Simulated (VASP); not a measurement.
Crystal: Sr2Be2Te3.

```
Sr Be Te
1.0
     5.85528    0.00000    0.00000
    -2.92764    5.07082    0.00000
     0.00000    0.00000    6.09063
Sr Be Te
2 2 3
Direct
  0.66667 0.33333 0.50000
  0.66667 0.33333 0.00000
  0.00000 0.00000 0.16482
  0.00000 0.00000 0.83518
  0.15528 0.84472 0.50000
  0.15528 0.31057 0.50000
  0.68943 0.84472 0.50000
```

The cell was generated, and may not be a known phase.

| Item | Value |
| --- | --- |
| Program | VASP 6.6.1 |
| Task | relaxation of cell and atoms |
| Functional | PBE |
| Potentials or basis | VASP PAW PBE potentials, release 64 (Sr_sv, Be, Te) |
| Cutoff | 600 eV |
| k mesh | 3 × 3 × 3 |
| Occupations | gaussian, width 0.2 eV |
| Spin | no spin polarisation |

At the start: pressure 20.4 GPa; volume 25.83 Å³/atom.

How do energy, volume and symmetry change on relaxing?

Over 10 steps the energy falls by 664.4 meV/atom and the volume is 36.02 Å³/atom (+39.4 %); space group P-6m2 (No. 187, to 0.1 Å) before and after.

The path:
```
step  energy change (eV)  largest force (eV/Å)  pressure (GPa)  volume (Å³)
   1              0.0000                5.3597           20.44       180.84
   2             -3.5287                1.5304           -2.09       279.40
   3             -4.3001                1.2430            1.31       235.61
   4             -4.2998                1.2415            1.09       237.29
   5             -4.5215                0.6938            0.13       247.10
   6             -4.6083                0.3414           -0.76       260.30
   7             -4.6410                0.2039           -0.11       254.04
   8             -4.6430                0.1569            0.11       252.12
   9             -4.6494                0.1017            0.09       252.12
  10             -4.6508                0.0593            0.07       252.12
```

Final structure:
```
CELL_PARAMETERS angstrom
6.73469 0.00000 0.00000
-3.36734 5.83241 0.00000
0.00000 0.00000 6.41854
ATOMIC_POSITIONS crystal
Sr 0.66667 0.33333 0.50000
Sr 0.66667 0.33333 0.00000
Be 0.00000 0.00000 0.19728
Be 0.00000 0.00000 0.80272
Te 0.16549 0.83451 0.50000
Te 0.16549 0.33097 0.50000
Te 0.66903 0.83451 0.50000
```

Caveat: the k points lie up to 0.36 Å⁻¹ apart in the final cell, too coarse for converged energies and pressures of a metal; the volume moved by over 15 % at a fixed basis, so the end points are rough; the relaxation stopped at a loose force limit of 0.08 eV/Å, so its end isn't a converged minimum.

Run time: the PBE cell relaxation behind this (7 atoms in its input) took 8.4 min (wall time) on one MPI rank of Intel Xeon Platinum 8259CL (Skylake/Cascade Lake). Launch command: `mpirun -np 1 vasp_std > vasp.out`. The host was shared with other jobs, which can slow a run.
